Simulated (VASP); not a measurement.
**Au: single point with PBE**

The system is Au.

```
CELL_PARAMETERS angstrom
2.90000 0.00000 0.00000
-1.45000 2.51147 0.00000
0.00000 0.00000 5.02640
ATOMIC_POSITIONS crystal
Au 0.33333 0.66667 0.75000
Au 0.66667 0.33333 0.25000
```

This cell differs from its parent crystal: zz strain of +3 %.

```
Program             : VASP 6.6.1
Task                : single point
Functional          : PBE
Potentials or basis : VASP PAW PBE potentials, release 64 (Au)
Cutoff              : 500 eV
k mesh              : 14 × 14 × 8
Occupations         : fermi-dirac, width 0.03 eV
Spin                : no spin polarisation
```

```
Pressure               : -1.9 GPa
Band gap on the k mesh : zero (bands 11 and 12 overlap by 6.28 eV)
```

Stress tensor (GPa, compression positive):
```
-1.35  0.00  0.00
 0.00 -1.35  0.00
 0.00  0.00 -2.93
```

Levels at points of the mesh, in eV from the Fermi level:
```
           k point  band 9  band 10  band 11  band 12  band 13  band 14
(0.00, 0.00, 0.00)   -3.25    -2.18    -2.18    -1.05     1.92    14.74
(0.50, 0.00, 0.00)   -1.80    -1.67     0.40     1.52     5.33     6.66
(0.00, 0.00, 0.50)   -2.57    -2.57    -2.57    -2.57     9.44     9.44
(0.50, 0.00, 0.50)   -1.73    -1.73     0.60     0.60     3.64     3.64
```

It took 41 s on 1 thread of Intel Xeon 8259CL (shared host), peak memory 0.2 GiB.

Caveat: the cell differs from its parent crystal (zz strain of +3 %); spin-orbit coupling is left out, which moves the levels of the heavy elements.
